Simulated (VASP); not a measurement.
Write the native input for VASP 6.6.1 that does the following.

* Task: relaxation of cell and atoms
* Functional: PBEsol
* Dispersion: D3(BJ)
* Potentials or basis: VASP PAW PBE potentials, release 64 (Na_pv)
* Cutoff: 500 eV
* k mesh: 22 × 22 × 22
* Occupations: gaussian, width 0.1 eV
* Spin: no spin polarisation
* Target pressure: 200 GPa
* Dipole correction: no
* Further INCAR settings: ALGO = Normal; EDIFF = 1e-07; IBRION = 2; EDIFFG = -0.004; NSW = 70; ISIF = 3

The structure of Na lies in POSCAR:

```
Na
1.0
    0.0000000000      1.5887726549      1.5887726549
    1.5887726549      0.0000000000      1.5887726549
    1.5887726549      1.5887726549      0.0000000000
Na
1
Direct
    0.0000000000      0.0000000000      0.0000000000
```

This isn't the form of Na at room conditions, which is bcc.

The input as run:

INCAR

```
PREC = Accurate
ENCUT = 500
EDIFF = 1E-7
ISMEAR = 0
SIGMA = 0.1
LREAL = False
LASPH = True
NELM = 120
ALGO = Normal
ISIF = 3
LWAVE = False
LCHARG = False
GGA = PS
IVDW = 12
IBRION = 2
NSW = 70
EDIFFG = -0.004
PSTRESS = 2000.0
GGA_COMPAT = False
NELMIN = 4
```

KPOINTS

```
regular mesh
0
Gamma
  22 22 22
```

Potentials or basis: VASP PAW PBE potentials, release 64 (Na_pv).

Run with:

```sh
$ cat potpaw_PBE.64/Na_pv/POTCAR > POTCAR
$ mpirun -np 1 vasp_std > vasp.out
```

It gave:

```yaml
Relaxed_volume: 8.05 Å³/atom
Relaxed_cell: a = 2.249 Å, b = 2.249 Å, c = 2.249 Å, α = 60.00°, β = 60.00°, γ = 60.00°
Space_group_after_relaxing_to_0.1_Å: Fm-3m (No. 225)
Energy_change_on_relaxing_the_run_minimises_the_enthalpy: -33.8 meV/atom
Ionic_steps: 3
Pressure_after_relaxing: 199.9 GPa
Band_gap_on_the_k_mesh: zero (an odd number of electrons rules out a gap without spin polarisation)
Dispersion_energy_per_atom: -0.735 eV
```

Caveat: the cell is relaxed towards a set pressure, so the run minimises the enthalpy, not the energy; the PAW data sets were made with another functional, which shifts forces and pressure a little.

Wall time 20 s on 1 thread of Intel(R) Xeon(R) Processor (Emerald Rapids), on a shared host, peak memory 0.13 GiB.
